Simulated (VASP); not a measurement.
# H13C7 in VASP: further runs

Runs on H13C7. Level: PBE+D3(BJ). Tasks: single point.

All numbers are computed with VASP 6.6.1; they aren't measurements. Logs are shortened: lines on timing, memory, paths and dates and some standing lists are left out, and cuts for length are marked.

## (1) The cell of the first run

The cell holds a disordered packing, 40 atoms: a = 8.252 Å, b = 8.252 Å, c = 8.252 Å, α = 90.00°, β = 90.00°, γ = 90.00°.

## (2) Single point, PBE+D3(BJ)

File INCAR:

```
SYSTEM = H13C7
PREC = Accurate
ENCUT = 520
EDIFF = 1E-6
ISMEAR = -1
SIGMA = 0.05
LREAL = Auto
LASPH = .True.
NELM = 120
ALGO = Normal
ISIF = 2
LWAVE = .False.
LCHARG = .False.
GGA = PE
IVDW = 12
NBANDS = 67
GGA_COMPAT = .False.
```

File KPOINTS:

```
regular mesh
0
Gamma
  1 1 1
  0 0 0
```

File POSCAR:

```
H13C7
1.0
    8.2523720000      0.0000000000      0.0000000000
    0.0000000000      8.2523720000      0.0000000000
    0.0000000000      0.0000000000      8.2523720000
C H
14 26
Direct
    0.6001668369      0.2993321193      0.5965072830
    0.6508068226      0.4209698739      0.5272665847
    0.2075645645      0.5088961089      0.1259759012
    0.2082189218      0.4323968915      0.2715946397
    0.4872417288      0.5728777132      0.8770690415
    0.3905786118      0.6469412673      0.7725657544
    0.9175059001      1.0084736849      0.8407400927
    0.8264411735      0.8790199957      0.8473200190
    0.4920403491      0.9486484613      0.3470638502
    0.5600571569      0.8897320673      0.2127630698
    0.7904757565      0.3431377063      0.1980642656
    0.7800060395      0.2979143451      0.0464108986
    1.0106185228      0.7479788841      0.4222543531
    1.0056502543      0.8093915301      0.2696921564
    0.6715281376      0.5338949820      0.4574684709
    0.5919873704      0.2057953762      0.6803256082
    0.2959633909      0.5954893938      0.0890531837
    0.0909677848      0.5049457295      0.0606734646
    0.3183933056      0.4314638264      0.3505052850
    0.1182326730      0.3429559404      0.3118618501
    0.5987369450      0.6463474986      0.9125012784
    0.4653328764      0.4628487422      0.9438983119
    0.4137234725      0.7662403004      0.7222044765
    0.2706736924      0.5907150090      0.7497480724
    1.0212821235      1.0201794102      0.9161729500
    0.8927614994      1.1091356521      0.7556251706
    0.8740880804      0.7815934619      0.9263518416
    0.7111046376      0.8728399544      0.7861860808
    0.5485574329      1.0365868141      0.4283374526
    0.3751890971      0.9090598436      0.3877430634
    0.6690197679      0.9514355388      0.1830019296
    0.4996624001      0.7927296540      0.1416077705
    0.8211336086      0.4648724027      0.2414093790
    0.7985098103      0.2444145756      0.2895652305
    0.7948987273      0.3831867977     -0.0643936071
    0.7658888862      0.1743377540      0.0219573233
    0.9337678912      0.8107244802      0.5064604456
    1.0965089795      0.6464323227      0.4483559394
    0.9292722141      0.9050367579      0.2249413865
    1.1020952521      0.7614780332      0.1968040219
```

Potentials or basis: VASP PAW PBE potentials, release 64 (C, H).

The run is started by

```console
$ cat potpaw_PBE.64/C/POTCAR potpaw_PBE.64/H/POTCAR > POTCAR
$ mpirun -np 1 vasp_gam > vasp.out
```

OUTCAR:

```text
SYSTEM = H13C7
   PREC = Accurate
   ENCUT = 520
   EDIFF = 1E-6
   ISMEAR = -1
   LREAL = Auto
   LASPH = .True.
   NELM = 120
   ISIF = 2
   GGA = PE
   IVDW = 12
 IVDW          = 12

 ion  position               nearest neighbor table
   1  0.600  0.299  0.597-  16 1.04   2 1.23
   2  0.651  0.421  0.527-  15 1.11   1 1.23
   3  0.208  0.509  0.126-  17 1.07  18 1.10   4 1.36
   4  0.208  0.432  0.272-  20 1.10  19 1.12   3 1.36
   5  0.487  0.573  0.877-  22 1.08  21 1.14   6 1.32
   6  0.391  0.647  0.773-  23 1.09  24 1.11   5 1.32
   7  0.918  0.008  0.841-  25 1.06  26 1.11   8 1.31
   8  0.826  0.879  0.847-  28 1.08  27 1.11   7 1.31
   9  0.492  0.949  0.347-  30 1.07  29 1.09  10 1.33
  10  0.560  0.890  0.213-  31 1.06  32 1.11   9 1.33
  11  0.790  0.343  0.198-  33 1.10  34 1.11  12 1.31
  12  0.780  0.298  0.046-  36 1.05  35 1.16  11 1.31
  13  0.011  0.748  0.422-  37 1.07  38 1.12  14 1.36
  14  0.006  0.809  0.270-  40 1.07  39 1.08  13 1.36
  15  0.672  0.534  0.457-   2 1.11
  16  0.592  0.206  0.680-   1 1.04
  17  0.296  0.595  0.089-   3 1.07
  18  0.091  0.505  0.061-   3 1.10
  19  0.318  0.431  0.351-   4 1.12
[... 19 lines left out ...]
  39  0.929  0.905  0.225-  14 1.08
  40  0.102  0.761  0.197-  14 1.07

  LATTYP: Found a simple cubic cell.
 ALAT       =     8.2523720000

  Lattice vectors:

 A1 = (   8.2523720000,   0.0000000000,   0.0000000000)
 A2 = (   0.0000000000,   8.2523720000,   0.0000000000)
 A3 = (   0.0000000000,   0.0000000000,   8.2523720000)

Analysis of symmetry for initial positions (statically):
=====================================================================
 Subroutine PRICEL returns:
 Original cell was already a primitive cell.

 Routine SETGRP: Setting up the symmetry group for a
 simple cubic supercell.

 Subroutine GETGRP returns: Found  1 space group operations
 (whereof  1 operations were pure point group operations)
 out of a pool of 48 trial point group operations.

The static configuration has the point symmetry C_1 .

Analysis of symmetry for dynamics (positions and initial velocities):
=====================================================================
 Subroutine PRICEL returns:
 Original cell was already a primitive cell.

 Routine SETGRP: Setting up the symmetry group for a
 simple cubic supercell.

 Subroutine GETGRP returns: Found  1 space group operations
[... 156 lines left out ...]
   LREAL  =      T    real-space projection
   EDIFFG = 0.1E-04   stopping-criterion for IOM
   NSW    =      0    number of steps for IOM
   IBRION =     -1    ionic relax: 0-MD 1-quasi-New 2-CG
   NFREE  =      0    steps in history (QN), initial steepest desc. (CG)
   ISIF   =      2    stress and relaxation
   ISYM   =      2    0-nonsym 1-usesym 2-fastsym
   POTIM  = 0.5000    time-step for ionic-motion
   TEBEG  =    0.0;   TEEND  =   0.0 temperature during run
   PSTRESS=    0.0 pullay stress
   NELECT =      82.0000    total number of electrons
   NUPDOWN=      -1.0000    fix difference up-down
   EMIN   =  10.00;   EMAX   =-10.00  energy-range for DOS
   EFERMI =   0.00;   METHOD = LEGACY
   ISMEAR =    -1;   SIGMA  =   0.05  broadening in eV -4-tet -1-fermi 0-gaus
   EFERMI_NEDOS =   21; number of points for ismear=-14 and -15
   IALGO  =     38    algorithm
   IMIX   =      4    mixing-type and parameters
     AMIX     =   0.40;   BMIX     =  1.00
     AMIX_MAG =   1.60;   BMIX_MAG =  1.00
  volume/ion in A,a.u.               =      14.05        94.81
  Fermi-wavevector in a.u.,A,eV,Ry     =   0.861855  1.628669 10.106316  0.742793
  Thomas-Fermi vector in A             =   1.979570
   LORBIT       =      0    0 simple, 1 ext, 2 COOP (PROOUT), +10 PAW based schemes
   GGA     = PE    functional components
   LHFCALC =     F    Hartree Fock is set to
   AEXX    =    0.0000 exact exchange contribution
   IVDW    =    12    specifies the selected vdW correction
   LEPSILON=     F    determine dielectric tensor
   LRPA    =     F    only Hartree local field effects (RPA)
 non-spin polarized calculation
  energy-cutoff  :      520.00
  volume of cell :      562.00
 maximum number of plane-waves:      7602
 NGX is ok and might be reduce to    64

 number of electron      82.0000001 magnetization

 Free energy of the ion-electron system (eV)
  ---------------------------------------------------
  ext. energy  EPLUGINS =         0.00000000
  ---------------------------------------------------
  free energy    TOTEN  =      -213.28029763 eV

  energy without entropy =     -213.28029763  energy(sigma->0) =     -213.28029763

 E-fermi :  -2.5593     XC(G=0):  -5.7601

 val. band max:       -3.7647817741   @ k =   0.0000   0.0000   0.0000
 cond. band min:       1.0202206522   @ k =   0.0000   0.0000   0.0000
 fundamental gap:      4.7850024264
 Fermi energy:        -2.5592673661

 k-point     1 :       0.0000    0.0000    0.0000
  band No.  band energies     occupation
      1     -16.7311      2.00000
      2     -16.4248      2.00000
      3     -16.3119      2.00000
      4     -16.2982      2.00000
      5     -16.2353      2.00000
      6     -16.0125      2.00000
[... 45 lines left out ...]
     52       3.0507      0.00000
     53       3.2504      0.00000
 [bands above 53 left out]

------------------------ aborting loop because EDIFF is reached ----------------------------------------

 Edisp (eV)   -1.52758

 E8    (eV) :    -0.3562

  FORCE on cell =-STRESS in cart. coord.  units (eV):
  Direction    XX          YY          ZZ          XY          YZ          ZX
  --------------------------------------------------------------------------------------
  -------------------------------------------------------------------------------------
  Total       2.71543    -1.68372     1.07788     0.41077     5.28932    -3.43299
  in kB       7.74129    -4.80002     3.07286     1.17105    15.07904    -9.78694
  external pressure =        2.00 kB  Pullay stress =        0.00 kB

 VOLUME and BASIS-vectors are now :
 -----------------------------------------------------------------------------
  energy-cutoff  :      520.00
  volume of cell :      562.00
      direct lattice vectors                 reciprocal lattice vectors
     8.252372000  0.000000000  0.000000000     0.121177281  0.000000000  0.000000000
     0.000000000  8.252372000  0.000000000     0.000000000  0.121177281  0.000000000
     0.000000000  0.000000000  8.252372000     0.000000000  0.000000000  0.121177281

 POSITION                                       TOTAL-FORCE (eV/Angst)
 -----------------------------------------------------------------------------------
      4.95280      2.47020      4.92260         1.323995      2.388349     -1.227901
      5.37070      3.47400      4.35120        -0.805944     -0.206897      0.021896
      1.71290      4.19960      1.03960        -1.935354     -0.806050      1.881003
      1.71830      3.56830      2.24130         1.552320     -0.378611     -0.449335
      4.02090      4.72760      7.23790         1.985795      2.051612      0.463675
      3.22320      5.33880      6.37550        -1.512941     -0.755033      0.226147
[... 32 lines left out ...]
      7.66870      7.46870      1.85630        -0.228250      0.343839      0.089408
      0.84253      6.28400      1.62410         0.039088     -0.111082     -1.110742
 -----------------------------------------------------------------------------------
    total drift:                               -0.008913      0.000784     -0.010013

  FREE ENERGIE OF THE ION-ELECTRON SYSTEM (eV)
  ---------------------------------------------------
  free  energy   TOTEN  =      -214.8078745998 eV

  energy  without entropy=     -214.8078745998  energy(sigma->0) =     -214.80787460
```

stdout:

```text
POSCAR found type information on POSCAR C H
 POSCAR found :  2 types and      40 ions
 scaLAPACK will be used
 LDA part: xc-table for (Slater+PW92), standard interpolation
 POSCAR, INCAR and KPOINTS ok, starting setup
 FFT: planning ... GRIDC
 FFT: planning ... GRID_SOFT
 FFT: planning ... GRID
 WAVECAR not read
 entering main loop
```

Wall time 76 s (1 thread of Intel Xeon 8481C, shared host); peak memory 0.58 GiB.

What came out:

```
Free energy                : -214.8079 eV
Pressure                   : 0.2 GPa
Largest force              : 3.255 eV/Å
Band gap on the k mesh     : 4.79 eV
Dispersion energy per atom : -0.038 eV
```

Forces on the atoms (eV/Å):
```
C    1.324  2.388 -1.228
C   -0.806 -0.207  0.022
C   -1.935 -0.806  1.881
C    1.552 -0.379 -0.449
C    1.986  2.052  0.464
C   -1.513 -0.755  0.226
C    0.101  1.584 -1.286
C    0.123 -1.224  0.853
C   -0.113 -0.217  0.305
C   -1.104 -0.027  0.717
C    0.989 -0.187  1.676
C    0.303  2.243 -2.339
C   -0.015  0.694 -1.662
C    0.994 -1.002  1.581
H   -0.112 -1.056  0.683
H   -0.408 -1.149  0.755
H    0.558  0.277 -0.196
H    0.513 -0.063 -0.304
H   -0.552  0.268 -0.412
H   -0.182  0.401 -0.309
H   -0.755 -1.173 -0.230
H   -0.111 -0.387 -0.149
H    0.127  0.035 -0.158
H    0.403  0.351 -0.370
H    0.996  0.090  0.351
H   -0.010 -0.181  0.480
H   -0.833  0.042 -0.264
H   -0.221 -0.470 -0.339
H    0.163  0.189 -0.400
H   -0.682 -0.406  0.240
H    1.064 -0.243 -0.925
H    0.575  0.673  0.069
H   -0.195 -0.088 -0.212
H   -0.410  0.672 -0.168
H   -0.403 -1.025  1.489
H   -0.281 -1.474 -0.593
H   -0.299 -0.438  1.021
H   -0.643  0.763  0.200
H   -0.228  0.344  0.089
H    0.039 -0.111 -1.111
```

Caveat: the k points lie up to 0.76 Å⁻¹ apart.

## (3) Single point, PBE+D3(BJ)

This run uses another cell than the first one, of 6.83 Å³/atom.

File INCAR:

```
SYSTEM = H13C7
ALGO     = Normal         ! electronic algorithm
EDIFF    = 1E-6           ! SCF threshold, eV
ENCUT    = 520            ! plane-wave cutoff, eV
GGA      = PE             ! functional
GGA_COMPAT= .FALSE.      
ISIF     = 2              ! what is computed and relaxed
ISMEAR   = -1             ! smearing method
IVDW     = 12             ! dispersion correction
LASPH    = .TRUE.         ! aspherical terms in the spheres
LCHARG   = .TRUE.         ! write CHGCAR
LELF     = .TRUE.         ! ELF
LREAL    = Auto         
LVHAR    = .TRUE.       
LWAVE    = .FALSE.        ! write WAVECAR
NBANDS   = 67             ! bands
NELM     = 120            ! most SCF steps
PREC     = Accurate       ! precision mode
SIGMA    = 0.05           ! smearing width, eV
```

File KPOINTS:

```
k-points
0
G
  1 1 1
  0 0 0
```

File POSCAR:

```
H13C7
1.0
    6.4244970000     -0.5693530000     -0.1579710000
   -0.5693530000      5.5613070000      0.2850190000
   -0.1579710000      0.2850190000      7.7337420000
C H
14 26
Direct
    0.6743888860      0.1917105075      0.6245350245
    0.6897730940      0.3775551817      0.5284704022
    0.2938546761      0.3182015104      0.2557399821
    0.2899315012      0.3251621817      0.4306612982
    0.4241598995      0.5206981976      0.8625185691
    0.3287731187      0.6944500474      0.7920105378
    1.0312028973      1.0995935211      0.7685147897
    0.9279096434      0.8661115557      0.7490584202
    0.4810784950      0.8554530310      0.3395091385
    0.4720088026      0.8528547939      0.1692950039
    0.7755931565      0.3140746950      0.1530441500
    0.7959142317      0.3641865336     -0.0196371581
    1.0203175576      0.8301591549      0.3555936379
    0.9995876047      0.8642242889      0.1842039094
    0.6797746897      0.5235438415      0.4338087236
    0.6290332507      0.0143585926      0.6921974563
    0.3004570356      0.4961531434      0.1905352449
    0.2953558079      0.1560133443      0.1923507256
    0.3046256967      0.5043421057      0.4850142329
    0.2821640650      0.1788577849      0.5300274915
    0.4994110610      0.5373075753      0.9890877659
    0.4758500775      0.3877945471      0.7932177849
    0.3251934445      0.8471251531      0.8684572578
    0.2601630908      0.6879999315      0.6583624294
    1.1854177289      1.1518408371      0.8419811652
    0.9865881492      1.2692957781      0.7061754715
    1.0063521782      0.7256107103      0.8126676091
    0.7818878522      0.7864365726      0.6822526845
    0.6257065637      0.8269768797      0.4184829761
    0.3567608564      0.9024470258      0.4190524225
    0.6048000472      0.8158539915      0.0913279729
    0.3240576755      0.8707818773      0.1077747790
    0.8167615078      0.4919445703      0.2170761686
    0.7614264938      0.1334036615      0.2242718630
    0.8008925015      0.5511612420     -0.0795958330
    0.7584218832      0.2308990937     -0.1189077636
    1.0669936895      0.9875323064      0.4288336215
    1.0409237342      0.6580681018      0.4250043318
    0.9940386416      1.0324035437      0.1082237619
    1.0057199015      0.7211078958      0.0954576875
```

Potentials or basis: VASP PAW PBE potentials, release 64 (C, H).

The run is started by

```console
$ cat potpaw_PBE.64/C/POTCAR potpaw_PBE.64/H/POTCAR > POTCAR
$ mpirun -np 1 vasp_gam > vasp.out
```

It took 57 s on 1 thread of Intel Xeon 8481C, shared host; peak memory 0.31 GiB.

Results (log left out):

* Free energy: -212.3814 eV
* Pressure: 5.9 GPa
* Largest force: 2.629 eV/Å
* Band gap on the k mesh: 3.57 eV
* Dispersion energy per atom: -0.082 eV

Forces in eV/Å, atoms in the order of the input:
```
C   -0.829  0.535 -0.797
C   -0.003 -0.892  0.371
C   -0.438  0.487  2.546
C   -0.149  0.854 -1.695
C    0.700  0.183  0.537
C   -0.134  0.142 -0.978
C   -0.090 -0.567 -0.477
C    1.513  1.356  0.640
C    1.093 -0.009  1.452
C    1.490 -0.569  0.454
C    1.249  1.467 -0.301
C   -1.075 -0.592  0.322
C    0.336  0.020 -0.086
C    0.221 -1.298 -1.285
H    0.252  0.297 -0.067
H    0.084  0.462  0.022
H   -0.074 -0.022 -0.795
H   -0.146  0.300 -0.167
H   -0.001 -0.348 -0.366
H    0.146 -0.584  0.251
H   -0.267 -0.250  0.192
H   -0.325 -0.868 -0.544
H   -0.330  0.199 -0.313
H    0.208  0.403  0.661
H   -0.775 -0.691 -0.244
H    0.057 -0.754  0.199
H    0.063 -0.162 -0.090
H    0.168  0.526 -0.200
H   -0.626  0.395 -0.494
H    0.625 -0.401 -0.715
H   -0.955  0.576  0.794
H   -0.599  0.121 -0.782
H   -0.542 -1.590  0.118
H   -0.063  0.953 -0.223
H    0.291 -0.561  0.468
H    0.358  0.200  0.723
H   -0.898  0.209  0.292
H   -0.272 -0.225 -0.248
H    0.068  0.675  0.241
H   -0.334  0.029  0.583
```

Stress tensor (GPa, compression positive):
```
 8.40 -1.68  1.71
-1.68  5.91 -1.02
 1.71 -1.02  3.51
```

Levels at points of the mesh, in eV from the valence-band top:
| k point | band 37 | band 38 | band 39 | band 40 | band 41 | band 42 | band 43 | band 44 | band 45 | band 46 |
| --- | --- | --- | --- | --- | --- | --- | --- | --- | --- | --- |
| (0.00, 0.00, 0.00) | -1.30 | -1.13 | -0.93 | -0.64 | 0.00 | 3.57 | 3.95 | 4.11 | 4.37 | 4.79 |

Caveat: the k points lie up to 1.15 Å⁻¹ apart; the atoms stand as in a frame of molecular dynamics.

(Part 1 of 2 ends here.)
